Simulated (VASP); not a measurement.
Set up this calculation in VASP 6.6.1, as the native input.

```yaml
Task: single point
Functional: PBE
Potentials_or_basis: VASP PAW PBE potentials, release 64 (Ba_sv, Mg, V_sv, O)
Cutoff: 520 eV
k_mesh: 10 × 10 × 8
Occupations: gaussian, width 0.01 eV
Spin: no spin polarisation
Dipole_correction: no
Further_INCAR_settings: ALGO = Normal; EDIFF = 1e-07; NBANDS = 30
```

The structure of BaMgVO3 lies in POSCAR:

```
BaMgVO3
1.0
    2.8494084233     -2.8347155880      0.0000000000
    2.8494084233      2.8347155880      0.0000000000
   -2.1474970243      0.0000000000      5.2449154201
Ba Mg V O
1 1 1 3
Direct
    0.8779043000      0.8779043000      0.0480078700
    0.1893630000      0.1893630000      0.6550739800
    0.5832049500      0.5832049500      0.4225561000
    0.1202528600      0.6389360400      0.5384356300
    0.6389360400      0.1202528600      0.5384356300
    0.3403388500      0.3403388500      0.0308237900
```

These files were run (other wordings do the same):

INCAR

```
SYSTEM = BaMgVO3
  ALGO = Normal
  EDIFF = 1E-7
  ENCUT = 520
  GGA = PE
  ISIF = 2
  ISMEAR = 0
  LASPH = .True.
  LCHARG = .True.
  LELF = .True.
  LREAL = .False.
  LVHAR = .True.
  LWAVE = .False.
  NBANDS = 30
  NELM = 100
  PREC = Accurate
  SIGMA = 0.01
```

KPOINTS

```
k-points
0
Gamma
  10 10 8
  0 0 0
```

Potentials or basis: VASP PAW PBE potentials, release 64 (Ba_sv, Mg, V_sv, O).

Launch:

```sh
$ cat potpaw_PBE.64/Ba_sv/POTCAR potpaw_PBE.64/Mg/POTCAR potpaw_PBE.64/V_sv/POTCAR potpaw_PBE.64/O/POTCAR > POTCAR
$ mpirun -np 1 vasp_std > vasp.out
```

Results of the run:

The pressure is -4.0 GPa, the largest force is 0.918 eV/Å and the band gap on the k mesh is zero (an odd number of electrons rules out a gap without spin polarisation).

Caveat: the stress differs along the axes, from -6 to -0 GPa; spin-orbit coupling is left out, which moves the levels of the heavy elements; an odd number of electrons without spin polarisation forces a metal; a magnetic or distorted state may lie lower; the run has no spin polarisation; semilocal functionals often make such compounds metallic where correlation or magnetic order opens a gap, which also shifts bond lengths.

It took 13 min on 1 thread of Intel Xeon 8481C (shared host), peak memory 0.66 GiB.
